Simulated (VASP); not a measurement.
SiSn3O8:

```
CELL_PARAMETERS angstrom
3.30155 -3.30948 0.00000
3.30155 3.30948 0.00000
0.00000 0.00000 6.22063
ATOMIC_POSITIONS crystal
Sn 0.50000 0.50000 0.00000
Sn 0.00000 0.00000 0.73896
Sn 0.00000 0.00000 0.26104
O 0.19187 0.19187 0.00000
O 0.80813 0.80813 0.00000
O 0.68266 0.31734 0.72176
O 0.31734 0.68266 0.72176
O 0.21788 0.21788 0.50000
O 0.78212 0.78212 0.50000
O 0.68266 0.31734 0.27824
O 0.31734 0.68266 0.27824
Si 0.50000 0.50000 0.50000
```

- Program: VASP 6.6.1
- Task: relaxation of cell and atoms
- Functional: PBEsol
- Potentials or basis: VASP PAW PBE potentials, release 64 (Sn_d, O, Si)
- Cutoff: 600 eV
- k mesh: 6 × 6 × 4
- Occupations: fermi-dirac, width 0.02 eV
- Spin: no spin polarisation

At the start: pressure -5.6 GPa; volume 11.33 Å³/atom.

Problem. Where does the relaxation end?

Solution. Over 10 steps the energy falls by 5.7 meV/atom and the volume is 11.01 Å³/atom (-2.8 %); space group Cmmm (No. 65, to 0.1 Å) before and after.

Step by step:
| step | energy change (eV) | largest force (eV/Å) | pressure (GPa) | volume (Å³) |
| --- | --- | --- | --- | --- |
| 1 | 0.0000 | 0.0613 | -5.64 | 135.94 |
| 2 | 0.0327 | 0.3329 | 7.61 | 128.25 |
| 3 | -0.0645 | 0.1031 | -0.09 | 132.40 |
| 4 | -0.0645 | 0.1066 | 0.02 | 132.33 |
| 5 | -0.0682 | 0.0458 | 0.09 | 132.09 |
| 6 | -0.0682 | 0.0360 | 0.11 | 132.05 |
| 7 | -0.0685 | 0.0158 | -0.12 | 132.16 |
| 8 | -0.0685 | 0.0156 | -0.09 | 132.14 |
| 9 | -0.0686 | 0.0134 | 0.06 | 132.06 |
| 10 | -0.0686 | 0.0049 | 0.00 | 132.09 |

Final structure:
```
CELL_PARAMETERS angstrom
3.26544 -3.27192 0.00000
3.26544 3.27192 0.00000
0.00000 0.00000 6.18171
ATOMIC_POSITIONS crystal
Sn 0.50000 0.50000 0.00000
Sn 0.00000 0.00000 0.73887
Sn 0.00000 0.00000 0.26113
O 0.19197 0.19197 0.00000
O 0.80803 0.80803 0.00000
O 0.68330 0.31670 0.72210
O 0.31670 0.68330 0.72210
O 0.21875 0.21875 0.50000
O 0.78125 0.78125 0.50000
O 0.68330 0.31670 0.27790
O 0.31670 0.68330 0.27790
Si 0.50000 0.50000 0.50000
```

Caveat: the PAW data sets were made with another functional, which shifts forces and pressure a little.

Timing: the PBEsol cell relaxation behind this (12 atoms in its input) needed 40 min of wall time on one MPI rank of Intel Xeon Platinum 8259CL (Skylake/Cascade Lake). Launch command: `mpirun -np 1 vasp_std > vasp.out`. The host was shared with other jobs.
